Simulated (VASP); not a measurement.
# V (Fm-3m) in VASP: relaxation of cell and atoms with PBEsol

Aim: the relaxation of cell and atoms of V with PBEsol.

All numbers are computed with VASP 6.6.1; they aren't measurements. Logs are shortened: lines on timing, memory, paths and dates and some standing lists are left out, and cuts for length are marked.

**1. The cell of the first run**

The structure is cubic, space group Fm-3m (No. 225). Conventional cell: a = 3.772 Å, b = 3.772 Å, c = 3.772 Å, α = 90.00°, β = 90.00°, γ = 90.00°. Within 3.5 Å of V (site symmetry m-3m) lie 12 V at 2.67 Å.

This isn't the form of V at room conditions, which is bcc.

**2. Relaxation of cell and atoms, PBEsol**

File INCAR:

```
  PREC = Accurate
  ENCUT = 600
  EDIFF = 1E-7
  ISMEAR = 0
  SIGMA = 0.1
  LREAL = F
  LASPH = T
  NELM = 60
  ALGO = Fast
  ISIF = 3
  LWAVE = F
  LCHARG = F
  GGA = PS
  IBRION = 2
  NSW = 80
  EDIFFG = -0.01
```

File KPOINTS:

```
regular mesh
0
Gamma
  20 20 20
```

File POSCAR:

```
V
1.0
    0.0000000000      1.8860973652      1.8860973652
    1.8860973652      0.0000000000      1.8860973652
    1.8860973652      1.8860973652      0.0000000000
V
1
Direct
    0.0000000000      0.0000000000      0.0000000000
```

Potentials or basis: VASP PAW PBE potentials, release 64 (V_sv).

Started as:

```
cat potpaw_PBE.64/V_sv/POTCAR > POTCAR
mpirun -np 1 vasp_std > vasp.out
```

OUTCAR:

```text
PREC = Accurate
   ENCUT = 600
   EDIFF = 1E-7
   ISMEAR = 0
   LREAL = F
   LASPH = T
   NELM = 60
   ISIF = 3
   GGA = PS
   IBRION = 2
   NSW = 80
   EDIFFG = -0.01

 ion  position               nearest neighbor table
   1  0.000  0.000  0.000-

  LATTYP: Found a face centered cubic cell.
 ALAT       =     3.7721947304

  Lattice vectors:

 A1 = (   0.0000000000,   1.8860973652,   1.8860973652)
 A2 = (   1.8860973652,   0.0000000000,   1.8860973652)
 A3 = (   1.8860973652,   1.8860973652,   0.0000000000)

Analysis of symmetry for initial positions (statically):
=====================================================================
 Subroutine PRICEL returns:
 Original cell was already a primitive cell.

 Routine SETGRP: Setting up the symmetry group for a
 face centered cubic supercell.

 Subroutine GETGRP returns: Found 48 space group operations
 (whereof 48 operations were pure point group operations)
 out of a pool of 48 trial point group operations.

The static configuration has the point symmetry O_h .

Analysis of symmetry for dynamics (positions and initial velocities):
=====================================================================
 Subroutine PRICEL returns:
 Original cell was already a primitive cell.

 Routine SETGRP: Setting up the symmetry group for a
 face centered cubic supercell.

 Subroutine GETGRP returns: Found 48 space group operations
 (whereof 48 operations were pure point group operations)
 out of a pool of 48 trial point group operations.

The dynamic configuration has the point symmetry O_h .

 Subroutine INISYM returns: Found 48 space group operations
 (whereof 48 operations are pure point group operations),
 and found     1 'primitive' translations

----------------------------------------------------------------------------------------

                                     Primitive cell

  volume of cell :      13.4191

  direct lattice vectors                    reciprocal lattice vectors
     0.000000000  1.886097365  1.886097365    -0.265097661  0.265097661  0.265097661
     1.886097365  0.000000000  1.886097365     0.265097661 -0.265097661  0.265097661
     1.886097365  1.886097365  0.000000000     0.265097661  0.265097661 -0.265097661

  length of vectors
     2.667344474  2.667344474  2.667344474     0.459162618  0.459162618  0.459162618

  position of ions in fractional coordinates (direct lattice)
     0.000000000  0.000000000  0.000000000

  ion indices of the primitive-cell ions
   primitive index   ion index
                 1           1

----------------------------------------------------------------------------------------

 KPOINTS: regular mesh

Automatic generation of k-mesh.
 Grid dimensions read from file:
 generate k-points for:   20   20   20

 Generating k-lattice:

  Cartesian coordinates                     Fractional coordinates (reciprocal lattice)
    -0.013254883  0.013254883  0.013254883     0.050000000  0.000000000  0.000000000
     0.013254883 -0.013254883  0.013254883     0.000000000  0.050000000  0.000000000
     0.013254883  0.013254883 -0.013254883     0.000000000  0.000000000  0.050000000

  Length of vectors
     0.022958131  0.022958131  0.022958131

  Shift w.r.t. Gamma in fractional coordinates (k-lattice)
     0.000000000  0.000000000  0.000000000

 Subroutine IBZKPT returns following result:
 ===========================================

 Found    256 irreducible k-points:

 Following reciprocal coordinates:
            Coordinates               Weight
  0.000000  0.000000  0.000000      1.000000
  0.050000  0.000000  0.000000      8.000000
  0.100000  0.000000  0.000000      8.000000
  0.150000  0.000000  0.000000      8.000000
  0.200000  0.000000  0.000000      8.000000
  0.250000  0.000000  0.000000      8.000000
[... 16 lines left out ...]
 -0.400000  0.050000  0.000000     24.000000
 -0.350000  0.050000  0.000000     24.000000
 [... further k-points ...]
   k-points           NKPTS =    256   k-points in BZ     NKDIM =    256   number of bands    NBANDS=     10
   number of dos      NEDOS =    301   number of ions     NIONS =      1
   total plane-waves  NPLWV =  13824
   dimension x,y,z NGX =    24 NGY =   24 NGZ =   24
   dimension x,y,z NGXF=    48 NGYF=   48 NGZF=   48
   ions per type =               1
   NGX,Y,Z   is equivalent  to a cutoff of  14.96, 14.96, 14.96 a.u.
   NGXF,Y,Z  is equivalent  to a cutoff of  29.92, 29.92, 29.92 a.u.
 SYSTEM =  unknown system
   PREC   = accura    normal or accurate (medium, high low for compatibility)
   ISTART =      0    job   : 0-new  1-cont  2-samecut
   ICHARG =      2    charge: 1-file 2-atom 10-const
   ISPIN  =      1    spin polarized calculation?
   LNONCOLLINEAR =      F non collinear calculations
   LSORBIT =      F    spin-orbit coupling
   LASPH  =      T    aspherical Exc in radial PAW
   ENCUT  =  600.0 eV  44.10 Ry    6.64 a.u.   5.33  5.33  5.33*2*pi/ulx,y,z
   NELM   =     60;   NELMIN=  2; NELMDL= -5     # of ELM steps
   EDIFF  = 0.1E-06   stopping-criterion for ELM
   LREAL  =      F    real-space projection
   EDIFFG = -.1E-01   stopping-criterion for IOM
   NSW    =     80    number of steps for IOM
   IBRION =      2    ionic relax: 0-MD 1-quasi-New 2-CG
   NFREE  =      1    steps in history (QN), initial steepest desc. (CG)
   ISIF   =      3    stress and relaxation
   ISYM   =      2    0-nonsym 1-usesym 2-fastsym
   POTIM  = 0.5000    time-step for ionic-motion
   TEBEG  =    0.0;   TEEND  =   0.0 temperature during run
   PSTRESS=    0.0 pullay stress
   NELECT =      13.0000    total number of electrons
   NUPDOWN=      -1.0000    fix difference up-down
   EMIN   =  10.00;   EMAX   =-10.00  energy-range for DOS
   EFERMI =   0.00;   METHOD = LEGACY
   ISMEAR =     0;   SIGMA  =   0.10  broadening in eV -4-tet -1-fermi 0-gaus
   EFERMI_NEDOS =   21; number of points for ismear=-14 and -15
   IALGO  =     68    algorithm
   IMIX   =      4    mixing-type and parameters
     AMIX     =   0.40;   BMIX     =  1.00
     AMIX_MAG =   1.60;   BMIX_MAG =  1.00
  volume/ion in A,a.u.               =      13.42        90.56
  Fermi-wavevector in a.u.,A,eV,Ry     =   1.619876  3.061122 35.701675  2.623999
  Thomas-Fermi vector in A             =   2.713906
   LORBIT       =      0    0 simple, 1 ext, 2 COOP (PROOUT), +10 PAW based schemes
   GGA     = PS    functional components
   LHFCALC =     F    Hartree Fock is set to
   AEXX    =    0.0000 exact exchange contribution
   IVDW    =     0    specifies the selected vdW correction
   LEPSILON=     F    determine dielectric tensor
   LRPA    =     F    only Hartree local field effects (RPA)
 conjugate gradient relaxation of ions
 non-spin polarized calculation
 RMM-DIIS sequential band-by-band and
 Gauss-broadening in eV      SIGMA  =   0.10
  energy-cutoff  :      600.00
  volume of cell :       13.42
 maximum number of plane-waves:       464
 NGX is ok and might be reduce to    24
   NGX = 11   NGY = 11   NGZ = 11

--------------------------------------- Ionic step        1  -------------------------------------------

 number of electron      13.0000000 magnetization

 Free energy of the ion-electron system (eV)
  ---------------------------------------------------
  ext. energy  EPLUGINS =         0.00000000
  ---------------------------------------------------
  free energy    TOTEN  =        -9.37440244 eV

  energy without entropy =       -9.36623549  energy(sigma->0) =       -9.37031897

------------------------ aborting loop because EDIFF is reached ----------------------------------------

  FORCE on cell =-STRESS in cart. coord.  units (eV):
  Direction    XX          YY          ZZ          XY          YZ          ZX
  --------------------------------------------------------------------------------------
  -------------------------------------------------------------------------------------
  Total       -0.0260819     -0.0260819     -0.0260819      0.0000000      0.0000000      0.0000000
  in kB       -3.1140599     -3.1140599     -3.1140599      0.0000000      0.0000000      0.0000000
  external PRESSURE =      -3.1140599 kB  Pullay stress =       0.0000000 kB

 VOLUME and BASIS-vectors are now :
 -----------------------------------------------------------------------------
  energy-cutoff  :      600.00
  volume of cell :       13.42
      direct lattice vectors                 reciprocal lattice vectors
     0.000000000  1.886097365  1.886097365    -0.265097661  0.265097661  0.265097661
     1.886097365  0.000000000  1.886097365     0.265097661 -0.265097661  0.265097661
     1.886097365  1.886097365  0.000000000     0.265097661  0.265097661 -0.265097661
[... 36 lines left out ...]
 POSITION                                       TOTAL-FORCE (eV/Angst)
 -----------------------------------------------------------------------------------
      0.00000      0.00000      0.00000        -0.000000      0.000000      0.000000
 -----------------------------------------------------------------------------------
    total drift:                               -0.000000     -0.000000     -0.000000

  FREE ENERGIE OF THE ION-ELECTRON SYSTEM (eV)
  ---------------------------------------------------
  free  energy   TOTEN  =        -9.3743923755 eV

  energy  without entropy=       -9.3662566755  energy(sigma->0) =       -9.37032453

--------------------------------------- Ionic step        3  -------------------------------------------

 number of electron      13.0000000 magnetization

 Free energy of the ion-electron system (eV)
  ---------------------------------------------------
  ext. energy  EPLUGINS =         0.00000000
  ---------------------------------------------------
  free energy    TOTEN  =        -9.37442597 eV

  energy without entropy =       -9.36627394  energy(sigma->0) =       -9.37034995

 E-fermi :   9.9531     XC(G=0): -13.0904

 val. band max:        9.9433624721   @ k =   0.4000   0.2500   0.0500
 cond. band min:       9.9574898647   @ k =  -0.4000   0.2000   0.1000
 fundamental gap:      0.0141273926
 Fermi energy:         9.9531374926

 k-point     1 :       0.0000    0.0000    0.0000
  band No.  band energies     occupation
      1     -53.8406      2.00000
      2     -27.2411      2.00000
      3     -27.2411      2.00000
      4     -27.2411      2.00000
      5       3.0237      2.00000
      6      10.1228      0.01641
      7      10.1228      0.01641
      8      10.1228      0.01641
      9      11.9365      0.00000
     10      11.9365      0.00000

 k-point     2 :       0.0500    0.0000    0.0000
  band No.  band energies     occupation
      1     -53.8360      2.00000
      2     -27.2646      2.00000
      3     -27.2440      2.00000
      4     -27.2440      2.00000
      5       3.1203      2.00000
      6      10.0695      0.09989
      7      10.1575      0.00385
      8      10.1575      0.00385
      9      11.9151      0.00000
     10      11.9151      0.00000
[... 274 lines left out ...]
 k-point    24 :      -0.3500    0.0500    0.0000
  band No.  band energies     occupation
      1     -53.6781      2.00000
      2     -28.0127      2.00000
      3     -27.3640      2.00000
      4     -27.3335      2.00000
      5       6.3214      2.00000
      6       9.7097      1.99942
      7      10.1082      0.02831
      8      10.1910      0.00077
      9      12.5698      0.00000
     10      13.0332      0.00000

 [... further k-points ...]

------------------------ aborting loop because EDIFF is reached ----------------------------------------

  FORCE on cell =-STRESS in cart. coord.  units (eV):
  Direction    XX          YY          ZZ          XY          YZ          ZX
  --------------------------------------------------------------------------------------
  -------------------------------------------------------------------------------------
  Total        0.0009150      0.0009150      0.0009150      0.0000000     -0.0000000      0.0000000
  in kB        0.1094378      0.1094378      0.1094378      0.0000000     -0.0000000      0.0000000
  external PRESSURE =       0.1094378 kB  Pullay stress =       0.0000000 kB

 VOLUME and BASIS-vectors are now :
 -----------------------------------------------------------------------------
  energy-cutoff  :      600.00
  volume of cell :       13.40
      direct lattice vectors                 reciprocal lattice vectors
     0.000000000  1.884981492  1.884981492    -0.265254594  0.265254594  0.265254594
     1.884981492  0.000000000  1.884981492     0.265254594 -0.265254594  0.265254594
     1.884981492  1.884981492  0.000000000     0.265254594  0.265254594 -0.265254594

 POSITION                                       TOTAL-FORCE (eV/Angst)
 -----------------------------------------------------------------------------------
      0.00000      0.00000      0.00000         0.000000      0.000000      0.000000
 -----------------------------------------------------------------------------------
    total drift:                               -0.000000      0.000000     -0.000000

  FREE ENERGIE OF THE ION-ELECTRON SYSTEM (eV)
  ---------------------------------------------------
  free  energy   TOTEN  =        -9.3744259669 eV

  energy  without entropy=       -9.3662739398  energy(sigma->0) =       -9.37034995

 reached required accuracy - stopping structural energy minimisation
```

It took 34 s on 1 thread of Intel Xeon 6975P-C (Granite Rapids), shared host; peak memory 0.17 GiB.

Results:

| Quantity | Value |
| --- | --- |
| Free energy | -9.3744 eV |
| Relaxed volume | 13.40 Å³/atom |
| Relaxed cell | a = 2.666 Å, b = 2.666 Å, c = 2.666 Å, α = 60.00°, β = 60.00°, γ = 60.00° |
| Space group after relaxing (to 0.1 Å) | Fm-3m (No. 225) |
| Energy gained by relaxing | 0.0 meV/atom |
| Ionic steps | 3 |
| Pressure after relaxing | 0.0 GPa |
| Band gap on the k mesh | zero (an odd number of electrons rules out a gap without spin polarisation) |

Final structure:
```cif
data_structure
_symmetry_space_group_name_H-M 'P 1'
_symmetry_Int_Tables_number 1
_cell_length_a 2.6658
_cell_length_b 2.6658
_cell_length_c 2.6658
_cell_angle_alpha 60.000
_cell_angle_beta 60.000
_cell_angle_gamma 60.000
_cell_volume 13.40
loop_
_atom_site_label
_atom_site_type_symbol
_atom_site_fract_x
_atom_site_fract_y
_atom_site_fract_z
_atom_site_occupancy
V1 V 0.00000 0.00000 0.00000 1
```

Caveat: the PAW data sets were made with another functional, which shifts forces and pressure a little.
